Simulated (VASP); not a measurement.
# GaAs (I-4m2) in VASP: relaxation of cell and atoms with PBE

Aim: the relaxation of cell and atoms of GaAs with PBE.

Everything below comes from runs of VASP 6.6.1. Logs are shortened: lines on timing, memory, paths and dates and some standing lists are left out, and cuts for length are marked.

### 1 The cell of the first run

The structure is tetragonal, space group I-4m2 (No. 119). The conventional cell has a = 4.064 Å, b = 4.064 Å, c = 5.864 Å, α = 90.00°, β = 90.00°, γ = 90.00°. Ga (site symmetry -4m2) has 4 As at 2.51 Å within 3.3 Å. As (site symmetry -4m2) has 4 Ga at 2.51 Å within 3.3 Å.

### 2 Relaxation of cell and atoms, PBE

Contents of INCAR:

```
SYSTEM = GaAs
PREC = Accurate
ENCUT = 500
EDIFF = 1E-7
ISMEAR = -1
SIGMA = 0.1
LREAL = .False.
LASPH = .True.
NELM = 120
ALGO = Normal
ISIF = 3
LWAVE = .False.
LCHARG = .False.
GGA = PE
IBRION = 2
NSW = 80
EDIFFG = -0.01
GGA_COMPAT = .False.
NELMIN = 4
```

Contents of KPOINTS:

```
Automatic mesh
0
Gamma
  6 6 6
  0 0 0
```

Contents of POSCAR:

```
GaAs
1.0
    0.0000000000      2.8740030928      2.9320618066
    2.8740030928      0.0000000000      2.9320618066
    2.8740030928      2.8740030928      0.0000000000
Ga As
1 1
Direct
    0.0000000000      0.0000000000      0.0000000000
    0.2500000000      0.2500000000      0.2500000000
```

Potentials or basis: VASP PAW PBE potentials, release 64 (Ga_d, As).

On the command line:

```
cat potpaw_PBE.64/Ga_d/POTCAR potpaw_PBE.64/As/POTCAR > POTCAR
mpirun -np 1 vasp_std > vasp.out
```

OUTCAR:

```text
SYSTEM = GaAs
   PREC = Accurate
   ENCUT = 500
   EDIFF = 1E-7
   ISMEAR = -1
   LREAL = .False.
   LASPH = .True.
   NELM = 120
   ISIF = 3
   GGA = PE
   IBRION = 2
   NSW = 80
   EDIFFG = -0.01
   NELMIN = 4

 ion  position               nearest neighbor table
   1  0.000  0.000  0.000-   2 2.51   2 2.51   2 2.51   2 2.51
   2  0.250  0.250  0.250-   1 2.51   1 2.51   1 2.51   1 2.51

  LATTYP: Found a body centered tetragonal cell.
 ALAT       =     4.0644541521
 C/A-ratio  =     1.4427825715

  Lattice vectors:

 A1 = (  -2.8740030928,   0.0000000000,   2.9320618066)
 A2 = (   2.8740030928,   0.0000000000,   2.9320618066)
 A3 = (   0.0000000000,   2.8740030928,  -2.9320618066)

Analysis of symmetry for initial positions (statically):
=====================================================================
 Subroutine PRICEL returns:
 Original cell was already a primitive cell.

 Routine SETGRP: Setting up the symmetry group for a
 body centered tetragonal supercell.

 Subroutine GETGRP returns: Found  8 space group operations
 (whereof  8 operations were pure point group operations)
 out of a pool of 16 trial point group operations.

The static configuration has the point symmetry D_2d.

Analysis of symmetry for dynamics (positions and initial velocities):
=====================================================================
 Subroutine PRICEL returns:
 Original cell was already a primitive cell.

 Routine SETGRP: Setting up the symmetry group for a
 body centered tetragonal supercell.

 Subroutine GETGRP returns: Found  8 space group operations
 (whereof  8 operations were pure point group operations)
 out of a pool of 16 trial point group operations.

The dynamic configuration has the point symmetry D_2d.

 Subroutine INISYM returns: Found  8 space group operations
 (whereof  8 operations are pure point group operations),
 and found     1 'primitive' translations

----------------------------------------------------------------------------------------

                                     Primitive cell

  volume of cell :      48.4370

  direct lattice vectors                    reciprocal lattice vectors
     0.000000000  2.874003093  2.932061807    -0.173973369  0.173973369  0.170528465
     2.874003093  0.000000000  2.932061807     0.173973369 -0.173973369  0.170528465
     2.874003093  2.874003093  0.000000000     0.173973369  0.173973369 -0.170528465

  length of vectors
     4.105713119  4.105713119  4.064454152     0.299355013  0.299355013  0.299355013

[... 102 lines left out ...]
  Fermi-wavevector in a.u.,A,eV,Ry     =   1.176991  2.224190 18.848257  1.385308
  Thomas-Fermi vector in A             =   2.313345
   LORBIT       =      0    0 simple, 1 ext, 2 COOP (PROOUT), +10 PAW based schemes
   GGA     = PE    functional components
   LHFCALC =     F    Hartree Fock is set to
   AEXX    =    0.0000 exact exchange contribution
   IVDW    =     0    specifies the selected vdW correction
   LEPSILON=     F    determine dielectric tensor
   LRPA    =     F    only Hartree local field effects (RPA)
 conjugate gradient relaxation of ions
 non-spin polarized calculation
  energy-cutoff  :      500.00
  volume of cell :       48.44
 maximum number of plane-waves:      1263
 NGX is ok and might be reduce to    30

--------------------------------------- Ionic step        1  -------------------------------------------

 number of electron      17.9999999 magnetization

 Free energy of the ion-electron system (eV)
  ---------------------------------------------------
  ext. energy  EPLUGINS =         0.00000000
  ---------------------------------------------------
  free energy    TOTEN  =        -8.24740281 eV

  energy without entropy =       -8.24457271  energy(sigma->0) =       -8.24598776

------------------------ aborting loop because EDIFF is reached ----------------------------------------

  FORCE on cell =-STRESS in cart. coord.  units (eV):
  Direction    XX          YY          ZZ          XY          YZ          ZX
  --------------------------------------------------------------------------------------
  -------------------------------------------------------------------------------------
  Total       -0.1753997     -0.1753997     -0.5266609      0.0000000     -0.0000000      0.0000000
  in kB       -5.8017880     -5.8017880    -17.4206380      0.0000000     -0.0000000      0.0000000
  external PRESSURE =      -9.6747380 kB  Pullay stress =       0.0000000 kB
[... 131 lines left out ...]
--------------------------------------- Ionic step        5  -------------------------------------------

 number of electron      17.9999989 magnetization

 Free energy of the ion-electron system (eV)
  ---------------------------------------------------
  ext. energy  EPLUGINS =         0.00000000
  ---------------------------------------------------
  free energy    TOTEN  =        -8.25226156 eV

  energy without entropy =       -8.24972882  energy(sigma->0) =       -8.25099519

 E-fermi :   3.6285     XC(G=0):  -9.3504

 val. band max:        3.5947778190   @ k =   0.0000   0.0000   0.0000
 cond. band min:       4.3178387632   @ k =   0.5000   0.0000   0.0000
 fundamental gap:      0.7230609442
 Fermi energy:         3.6284908669

 k-point     1 :       0.0000    0.0000    0.0000
  band No.  band energies     occupation
      1     -11.2671      2.00000
      2     -11.2670      2.00000
      3     -11.2670      2.00000
      4     -11.2001      2.00000
      5     -11.2000      2.00000
      6      -8.9002      2.00000
      7       3.4618      1.68237
      8       3.4635      1.67788
      9       3.4635      1.67788
     10       3.5948      1.16699
     11       7.1709      0.00000
     12       7.1709      0.00000
     13       7.1717      0.00000
[... 354 lines left out ...]
  band No.  band energies     occupation
      1     -11.3494      2.00000
      2     -11.2348      2.00000
      3     -11.2316      2.00000
      4     -11.2143      2.00000
      5     -11.1920      2.00000
      6      -6.8427      2.00000
      7      -2.7511      2.00000
      8       0.4105      2.00000
      9       1.2414      2.00000
     10       5.3474      0.00000
     11       6.7420      0.00000
     12      10.8386      0.00000
     13      11.5203      0.00000

 [... further k-points ...]

------------------------ aborting loop because EDIFF is reached ----------------------------------------

  FORCE on cell =-STRESS in cart. coord.  units (eV):
  Direction    XX          YY          ZZ          XY          YZ          ZX
  --------------------------------------------------------------------------------------
  -------------------------------------------------------------------------------------
  Total        0.0002788      0.0002788     -0.0041081      0.0000000     -0.0000000      0.0000000
  in kB        0.0093835      0.0093835     -0.1382674      0.0000000     -0.0000000      0.0000000
  external PRESSURE =      -0.0398334 kB  Pullay stress =       0.0000000 kB
[... 17 lines left out ...]
  FREE ENERGIE OF THE ION-ELECTRON SYSTEM (eV)
  ---------------------------------------------------
  free  energy   TOTEN  =        -8.2522615606 eV

  energy  without entropy=       -8.2497288171  energy(sigma->0) =       -8.25099519

 reached required accuracy - stopping structural energy minimisation
```

OSZICAR:

```text
N       E                     dE             d eps       ncg     rms          rms(c)
DAV:   1     0.806774031458E+02    0.80677E+02   -0.91794E+03   780   0.181E+03
DAV:   2    -0.205837678265E+01   -0.82736E+02   -0.79553E+02   850   0.322E+02
DAV:   3    -0.829054848671E+01   -0.62322E+01   -0.61339E+01   990   0.744E+01
[... 42 lines left out ...]
DAV:   3    -0.825225946251E+01    0.65200E-03   -0.52087E-04   908   0.453E-01    0.204E-02
DAV:   4    -0.825226195435E+01   -0.24918E-05   -0.11956E-04   820   0.122E-01    0.555E-03
DAV:   5    -0.825226161659E+01    0.33776E-06   -0.80234E-06  1009   0.398E-02    0.215E-03
DAV:   6    -0.825226157771E+01    0.38875E-07   -0.13151E-06   965   0.230E-02    0.837E-04
DAV:   7    -0.825226156061E+01    0.17105E-07   -0.71173E-08   440   0.490E-03
   5 F= -.82522616E+01 E0= -.82509952E+01  d E =-.872714E-03
```

Wall time 79 s (1 thread of Intel Xeon 8481C, shared host); peak memory 0.18 GiB.

Results:

| Item | Value |
| --- | --- |
| Free energy | -8.2523 eV |
| Relaxed volume | 23.80 Å³/atom |
| Relaxed cell | a = 4.068 Å, b = 4.068 Å, c = 4.068 Å, α = 60.01°, β = 60.01°, γ = 59.99° |
| Space group after relaxing (to 0.1 Å) | F-43m (No. 216) |
| Energy gained by relaxing | 2.4 meV/atom |
| Ionic steps | 5 |
| Pressure after relaxing | 0.0 GPa |
| Band gap on the k mesh | 0.13 eV |

The path:
```tsv
step	energy change (eV)	largest force (eV/Å)	pressure (GPa)	volume (Å³)
1	0.0000	0.0000	-0.97	48.44
2	-0.0040	0.0000	0.23	47.42
3	-0.0040	0.0000	0.19	47.45
4	-0.0046	0.0000	0.09	47.53
5	-0.0049	0.0000	0.00	47.60
```

Final structure:
```yaml
crystal:
  lattice:
    - [0.00000, 2.87623, 2.87711]
    - [2.87623, 0.00000, 2.87711]
    - [2.87623, 2.87623, 0.00000]
  atoms:
    - { symbol: Ga, position: [0.00000, 0.00000, 0.00000] }
    - { symbol: As, position: [0.25000, 0.25000, 0.25000] }
```

Caveat: the smearing spreads over this small gap; semilocal functionals underestimate gaps, and a narrow one can read as zero.

The gap in the log of VASP goes by the Fermi energy; the results here count the filled bands.